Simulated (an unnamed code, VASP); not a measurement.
# Two plane-wave programs on Ag3Cl

INCAR

```
PREC = Accurate
ENCUT = 520
EDIFF = 1E-6
ISMEAR = -1
SIGMA = 0.05
LREAL = F
LASPH = T
NELM = 80
ALGO = Normal
ISIF = 2
LWAVE = F
LCHARG = T
GGA = PE
LELF = T
LVHAR = T
NBANDS = 50
```

File KPOINTS:

```
Automatic mesh
0
Gamma
  5 5 6
```

Contents of POSCAR:

```
Ag3Cl
1.0
    6.2702023382      0.0000000000      0.0000000000
   -3.1351011691      5.4301545118      0.0000000000
    0.0000000000      0.0000000000      4.7730980000
Ag Cl
6 2
Direct
    0.1554620000      0.3140880000      0.2521350000
    0.1507390000      0.8403600000      0.2477860000
    0.6948740000      0.8433410000      0.2487450000
    0.8473000000      0.6902610000      0.7477620000
    0.8462420000      0.1584820000      0.7533030000
    0.2975680000      0.1537830000      0.7513080000
    0.3328630000      0.6661270000      0.7481100000
    0.6663160000      0.3296270000      0.2585070000
```

File input.yaml:

```yaml
crystal:
  lattice:
    - [6.2702023382, 0.0, 0.0]
    - [-3.1351011691, 5.4301545118, 0.0]
    - [0.0, 0.0, 4.773098]
  atoms:
    - { symbol: Ag, position: [0.155462, 0.314088, 0.252135] }
    - { symbol: Ag, position: [0.150739, 0.84036, 0.247786] }
    - { symbol: Ag, position: [0.694874, 0.843341, 0.248745] }
    - { symbol: Ag, position: [0.8473, 0.690261, 0.747762] }
    - { symbol: Ag, position: [0.846242, 0.158482, 0.753303] }
    - { symbol: Ag, position: [0.297568, 0.153783, 0.751308] }
    - { symbol: Cl, position: [0.332863, 0.666127, 0.74811] }
    - { symbol: Cl, position: [0.666316, 0.329627, 0.258507] }
hamiltonian:
  xc: pbe
  pseudopotentials: { kind: paw }
kpoints:
  mp_grid: { grid: [5, 5, 6] }
scf:
  occupations: { method: fermi_dirac, width: 0.05 }
output:
  forces: true
  stress: true
  eigenvalues: true
  write_density: true
  write_potential: true
  elf: true
  volumetric_format: npy
```

Change from the starting cell: atoms moved at random, drawn with an rms of 0.05 Å.

Alike in both runs: task single point; functional PBE; k mesh 5 × 5 × 6; occupations fermi-dirac, width 0.05 eV; no spin polarisation.

|  | VASP | unnamed code |
| --- | --- | --- |
| version | VASP 6.6.1 | unnamed code |
| potentials or method | VASP PAW PBE potentials, release 64 (Ag, Cl) | unnamed-code PAW |
| plane-wave cutoff (eV) | 520 | 420 |
| valence electrons in the cell | 80 | 128 |

VASP gave:

| Item | Value |
| --- | --- |
| gap on the k mesh at the Fermi level (eV) | none |
| pressure (GPa) | -0.7 |
| traceless stress, the component that is largest in VASP (GPa) | 0.31 |
| rms of the force components (eV/Å) | 0.064 |

Question: Estimate the unnamed code's values.

Answer: gap on the k mesh at the Fermi level (eV): none; pressure (GPa): -0.6; traceless stress, the component that is largest in VASP (GPa): 0.31; rms of the force components (eV/Å): 0.063.

Atom by atom the forces differ by 0.002 eV/Å (rms over components). A gap of «none» marks a metal or a gap that the smearing closes. VASP's potentials hold 80 valence electrons a cell and the unnamed code's 128, so a difference there can come from the potentials and not from the codes.

Time and hardware:

|  | VASP | unnamed code |
| --- | --- | --- |
| wall time | not given | 35 s |
| run on | 1 core | 4 threads |
| processor | AMD EPYC 9R45 (Zen 5) | Arm Neoverse V1 |
| launch command | `mpirun -np 1 vasp_std > vasp.out` | `dft run input.yaml --threads 4 --pin off --max-ram 10240MiB --backend cpu --events-out ev --progress --plain --runs-dir out` |

Each run was timed once on a host shared with other jobs, which can slow it. A run may also have computed things that aren't shown. The unnamed code was a development build.
